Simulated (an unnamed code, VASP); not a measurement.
Ta2N: VASP beside the unnamed code

```
Ta N
1.0
     3.06184   -0.14283    0.00000
    -1.65462    2.72305    0.00000
     0.00000    0.00000    4.89870
Ta N
2 1
Direct
  0.66667 0.33333 0.74669
  0.33333 0.66667 0.25331
  0.00000 0.00000 0.00000
```

Change from the starting cell: engineering shear strain xy -0.0933, normal strain along z +0.0233.

Alike in both runs: task single point; functional LDA; k mesh 15 × 15 × 8; occupations gaussian, width 0.15 eV; no spin polarisation.

|  | VASP | unnamed code |
| --- | --- | --- |
| version | VASP 6.6.1 | unnamed code |
| potentials or method | VASP PAW LDA potentials, release 64 (Ta_pv, N) | scalar-relativistic, plane waves, PAW |
| plane-wave cutoff (eV) | 520 | 520 |
| valence electrons in the cell | 27 | 31 |

```tsv
	VASP	unnamed code	unnamed code less VASP
gap on the k mesh at the Fermi level (eV)	none	none	-
pressure (GPa)	-3.3	-4.7	-1.45
traceless stress, the component that is largest in VASP (GPa)	14.25	14.12	-0.132
rms of the force components (eV/Å)	0.156	0.135	-0.0218
```

The unnamed code warns that its potentials were made for another functional, while VASP's fit it. LDA's correlation is that of Perdew and Zunger in VASP and of Perdew and Wang (1992) in the unnamed code. Atom by atom the forces differ by 0.023 eV/Å (rms over components). A gap of «none» marks a metal or a gap that the smearing closes. VASP's potentials hold 27 valence electrons a cell and the unnamed code's 31, so a difference there can come from the potentials and not from the codes.

Neither program's run includes spin-orbit coupling.

How long it took:

|  | VASP | unnamed code |
| --- | --- | --- |
| wall time | not given | 57 s |
| run on | 1 core | 2 threads |
| processor | Intel Xeon 8259CL | Arm Neoverse N1 |
| launch command | `mpirun -np 1 vasp_std > vasp.out` | `dft run input.yaml --threads 2 --pin off --max-ram 4096MiB --backend cpu --events-out ev --progress --plain --runs-dir out` |

Each run was timed once on a shared host, so it is rough. A run may also have computed things that aren't shown. The unnamed code was a development build. These times show the scale of the cost.
